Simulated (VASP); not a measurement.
# Cr (Pm-3m) in VASP: further runs

Cr is run at these levels: revPBE; tasks: single point.

Program: VASP 6.6.1. These are calculated values, not measurements. Logs are shortened: lines on timing, memory, paths and dates and some standing lists are left out, and cuts for length are marked.

### Step 1. The cell of the first run

Symmetry: Pm-3m, No. 221, cubic system. Conventional cell: a = 2.317 Å, b = 2.317 Å, c = 2.317 Å, α = 90.00°, β = 90.00°, γ = 90.00°. Cr (site symmetry m-3m) has 6 Cr at 2.32 Å within 3.1 Å.

This isn't the form of Cr at room conditions, which is bcc.

### Step 2. Single point, revPBE, collinear spin, antiferromagnetic start (12.44 Å³/atom)

The input, INCAR:

```
SYSTEM = Cr
  ALGO = Normal
  EDIFF = 1E-6
  ENCUT = 520
  GGA = RE
  ISIF = 2
  ISMEAR = -1
  ISPIN = 2
  LASPH = .True.
  LCHARG = .False.
  LMAXMIX = 4
  LORBIT = 11
  LREAL = .False.
  LWAVE = .False.
  MAGMOM = 1.93 -1.93
  NBANDS = 23
  NELM = 150
  PREC = Accurate
  SIGMA = 0.05
```

The input, KPOINTS:

```
k-points
0
Gamma
  13 13 13
  0 0 0
```

The input, POSCAR:

```
Cr
1.0
    0.0000000000      2.3173379610      2.3173379610
    2.3173379610      0.0000000000      2.3173379610
    2.3173379610      2.3173379610      0.0000000000
Cr
2
Direct
    0.0000000000      0.0000000000      0.0000000000
    0.5000000000      0.5000000000      0.5000000000
```

Potentials or basis: VASP PAW PBE potentials, release 64 (Cr_pv).

On the command line:

```sh
cat potpaw_PBE.64/Cr_pv/POTCAR > POTCAR
mpirun -np 1 vasp_std > vasp.out
```

OUTCAR:

```text
SYSTEM = Cr
   EDIFF = 1E-6
   ENCUT = 520
   GGA = RE
   ISIF = 2
   ISMEAR = -1
   ISPIN = 2
   LASPH = .True.
   LORBIT = 11
   LREAL = .False.
   NELM = 150
   PREC = Accurate

 ion  position               nearest neighbor table
   1  0.000  0.000  0.000-   2 2.32   2 2.32   2 2.32   2 2.32   2 2.32   2 2.32
   2  0.500  0.500  0.500-   1 2.32   1 2.32   1 2.32   1 2.32   1 2.32   1 2.32

  LATTYP: Found a face centered cubic cell.
 ALAT       =     4.6346759220

  Lattice vectors:

 A1 = (   0.0000000000,   2.3173379610,   2.3173379610)
 A2 = (   2.3173379610,   0.0000000000,   2.3173379610)
 A3 = (   2.3173379610,   2.3173379610,   0.0000000000)

Analysis of symmetry for initial positions (statically):
=====================================================================
 Subroutine PRICEL returns following result:

  LATTYP: Found a simple cubic cell.
 ALAT       =     2.3173379610
[... 12 lines left out ...]
 Subroutine GETGRP returns: Found 48 space group operations
 (whereof 48 operations were pure point group operations)
 out of a pool of 48 trial point group operations.

The static configuration has the point symmetry O_h .

Analysis of symmetry for dynamics (positions and initial velocities):
=====================================================================
 Subroutine PRICEL returns following result:

  LATTYP: Found a simple cubic cell.
 ALAT       =     2.3173379610
[... 12 lines left out ...]
 Subroutine GETGRP returns: Found 48 space group operations
 (whereof 48 operations were pure point group operations)
 out of a pool of 48 trial point group operations.

The dynamic configuration has the point symmetry O_h .

Analysis of structural, dynamic, and magnetic symmetry:
=====================================================================
 Subroutine PRICEL returns following result:

  LATTYP: Found a simple cubic cell.
 ALAT       =     2.3173379610
[... 12 lines left out ...]
 Subroutine GETGRP returns: Found 48 space group operations
 (whereof 48 operations were pure point group operations)
 out of a pool of 48 trial point group operations.

The overall configuration has the point symmetry O_h .

 Subroutine INISYM returns: Found 48 space group operations
 (whereof 48 operations are pure point group operations),
 and found     2 'primitive' translations

----------------------------------------------------------------------------------------

                                     Primitive cell

  volume of cell :      12.4442

[... 108 lines left out ...]
  Fermi-wavevector in a.u.,A,eV,Ry     =   1.617382  3.056408 35.591803  2.615924
  Thomas-Fermi vector in A             =   2.711816
   LORBIT       =     11    0 simple, 1 ext, 2 COOP (PROOUT), +10 PAW based schemes
   GGA     = RE    functional components
   LHFCALC =     F    Hartree Fock is set to
   AEXX    =    0.0000 exact exchange contribution
   IVDW    =     0    specifies the selected vdW correction
   LEPSILON=     F    determine dielectric tensor
   LRPA    =     F    only Hartree local field effects (RPA)
 spin polarized calculation
  energy-cutoff  :      520.00
  volume of cell :       24.89
 maximum number of plane-waves:       684
   NGX = 13   NGY = 13   NGZ = 13

 number of electron      23.9999992 magnetization      -0.0000000

 number of electron      23.9999992 magnetization       0.0000000

 Free energy of the ion-electron system (eV)
  ---------------------------------------------------
  ext. energy  EPLUGINS =         0.00000000
  ---------------------------------------------------
  free energy    TOTEN  =       -16.16150771 eV

  energy without entropy =      -16.13859451  energy(sigma->0) =      -16.15005111

 E-fermi :  10.1256     XC(G=0): -13.0305

 val. band max:       10.1241174440   @ k =  -0.3846   0.3846   0.0000
 cond. band min:      10.1271356597   @ k =  -0.4615   0.3846   0.1538
 fundamental gap:      0.0030182157
 Fermi energy:        10.1256345411

 spin component 1

 k-point     1 :       0.0000    0.0000    0.0000
  band No.  band energies     occupation
      1     -33.2185      1.00000
      2     -33.2185      1.00000
      3     -33.2185      1.00000
      4     -32.4203      1.00000
      5     -32.4203      1.00000
      6     -32.4203      1.00000
[... 613 lines left out ...]
     22      21.7457      0.00000
     23      24.4873      0.00000

 [... further k-points ...]

 spin component 2

 k-point     1 :       0.0000    0.0000    0.0000
  band No.  band energies     occupation
      1     -33.2185      1.00000
      2     -33.2185      1.00000
      3     -33.2185      1.00000
      4     -32.4203      1.00000
      5     -32.4203      1.00000
      6     -32.4203      1.00000
[... 613 lines left out ...]
     22      21.7457      0.00000
     23      24.4873      0.00000

 [... further k-points ...]

------------------------ aborting loop because EDIFF is reached ----------------------------------------

  FORCE on cell =-STRESS in cart. coord.  units (eV):
  Direction    XX          YY          ZZ          XY          YZ          ZX
  --------------------------------------------------------------------------------------
  -------------------------------------------------------------------------------------
  Total        1.3869345      1.3869345      1.3869345      0.0000000      0.0000000      0.0000000
  in kB       89.2829282     89.2829282     89.2829282      0.0000000      0.0000000      0.0000000
  external PRESSURE =      89.2829282 kB  Pullay stress =       0.0000000 kB

 VOLUME and BASIS-vectors are now :
 -----------------------------------------------------------------------------
  energy-cutoff  :      520.00
  volume of cell :       24.89
      direct lattice vectors                 reciprocal lattice vectors
     0.000000000  2.317337961  2.317337961    -0.215764817  0.215764817  0.215764817
     2.317337961  0.000000000  2.317337961     0.215764817 -0.215764817  0.215764817
     2.317337961  2.317337961  0.000000000     0.215764817  0.215764817 -0.215764817

 POSITION                                       TOTAL-FORCE (eV/Angst)
 -----------------------------------------------------------------------------------
      0.00000      0.00000      0.00000         0.000000     -0.000000     -0.000000
      2.31734      2.31734      2.31734        -0.000000      0.000000      0.000000
 -----------------------------------------------------------------------------------
    total drift:                                0.000000     -0.000000      0.000000

  FREE ENERGIE OF THE ION-ELECTRON SYSTEM (eV)
  ---------------------------------------------------
  free  energy   TOTEN  =       -16.1615077126 eV

  energy  without entropy=      -16.1385945082  energy(sigma->0) =      -16.15005111

 total charge

# of ion       s       p       d       tot
------------------------------------------
    1        0.460   6.310   4.374  11.144
    2        0.460   6.310   4.374  11.144
--------------------------------------------------
tot          0.920  12.621   8.747  22.288

 magnetization (x)

# of ion       s       p       d       tot
------------------------------------------
    1       -0.000  -0.000  -0.002  -0.002
    2        0.000   0.000   0.002   0.002
--------------------------------------------------
tot          0.000   0.000   0.000   0.000
```

OSZICAR:

```text
N       E                     dE             d eps       ncg     rms          rms(c)
DAV:   1     0.247660508892E+03    0.24766E+03   -0.13293E+04  7752   0.126E+03
DAV:   2    -0.976902307110E+01   -0.25743E+03   -0.24786E+03  7924   0.376E+02
DAV:   3    -0.176238301341E+02   -0.78548E+01   -0.77926E+01  9534   0.787E+01
DAV:   4    -0.176946567455E+02   -0.70827E-01   -0.70764E-01  8629   0.752E+00
[... 33 lines left out ...]
DAV:  38    -0.161615059386E+02   -0.19862E-05   -0.30051E-05  8015   0.593E-02    0.281E-03
DAV:  39    -0.161615069980E+02   -0.10594E-05   -0.16714E-04  9450   0.832E-02    0.269E-03
DAV:  40    -0.161615074082E+02   -0.41018E-06   -0.47164E-05  9945   0.427E-02    0.179E-03
DAV:  41    -0.161615076141E+02   -0.20592E-06   -0.19198E-05  7013   0.260E-02    0.128E-03
DAV:  42    -0.161615077126E+02   -0.98533E-07   -0.10263E-06  3941   0.112E-02
   1 F= -.16161508E+02 E0= -.16150051E+02  d E =-.229132E-01  mag=    -0.0000
```

It took 2.3 min on 1 thread of Intel Xeon Platinum 8488C (Sapphire Rapids), shared host; peak memory 0.19 GiB.

Results:

```
Free energy                                           : -16.1615 eV
Pressure                                              : 8.9 GPa
Band gap on the k mesh                                : zero (filled and empty bands overlap)
Net moment                                            : 0.00 μB per cell
Valence electrons inside the program's atomic spheres : Cr 11.14
```

Caveat: the cell stands under pressure; the moments typed at the start vanished in this run; the PAW data sets were made with another functional, which shifts forces and pressure a little.

### Step 3. Single point, revPBE, collinear spin, antiferromagnetic start (13.01 Å³/atom)

This run uses another cell than the first one, of 13.01 Å³/atom.

The input, INCAR:

```
PREC = Accurate ; ENCUT = 520
EDIFF = 1E-7 ; ISMEAR = -1
SIGMA = 0.05 ; LREAL = F
LASPH = T ; NELM = 150
ALGO = Normal ; ISIF = 2
LWAVE = F ; LCHARG = F
ISPIN = 2 ; MAGMOM = 1.93 -1.93
LORBIT = 11 ; LMAXMIX = 4
GGA = RE ; NBANDS = 23
```

The input, KPOINTS:

```
regular mesh
0
Gamma
  13 13 13
```

The input, POSCAR:

```
Cr
1.0
    0.0000000000      2.3519301947      2.3519301947
    2.3519301947      0.0000000000      2.3519301947
    2.3519301947      2.3519301947      0.0000000000
Cr
2
Direct
    0.0000000000      0.0000000000      0.0000000000
    0.5000000000      0.5000000000      0.5000000000
```

Potentials or basis: VASP PAW PBE potentials, release 64 (Cr_pv).

On the command line:

```sh
cat potpaw_PBE.64/Cr_pv/POTCAR > POTCAR
mpirun -np 1 vasp_std > vasp.out
```

Run time: 2.1 min. Hardware: 1 thread of Intel Xeon Platinum 8488C (Sapphire Rapids), shared host; peak memory 0.22 GiB.

Results (log left out):

```yaml
Free_energy: -16.2068 eV
Pressure: 5.9 GPa
Band_gap_on_the_k_mesh: zero (filled and empty bands overlap)
Net_moment: 0.00 μB per cell
Site_moments: Cr +1.37, -1.37 μB
Valence_electrons_inside_the_program's_atomic_spheres: Cr 11.06
```

Levels at points of the mesh, in eV from the Fermi level:
Spin up:
| k point | band 8 | band 9 | band 10 | band 11 | band 12 | band 13 | band 14 | band 15 | band 16 | band 17 |
| --- | --- | --- | --- | --- | --- | --- | --- | --- | --- | --- |
| (0.00, 0.00, 0.00) | -3.00 | -3.00 | -2.77 | -2.77 | -2.77 | 2.70 | 2.70 | 2.70 | 3.99 | 3.99 |
Spin down:
```csv
k point,band 9,band 10,band 11,band 12,band 13,band 14,band 15,band 16
"(0.00, 0.00, 0.00)",-3.00,-2.77,-2.77,-2.77,2.70,2.70,2.70,3.99
```

Caveat: the cell stands under pressure; the antiferromagnetic order is the one typed at the start, and another may lie lower; the PAW data sets were made with another functional, which shifts forces and pressure a little.

(Part 1 of 3 ends here.)

The gap in the log of VASP goes by the Fermi energy; the results here count the filled bands.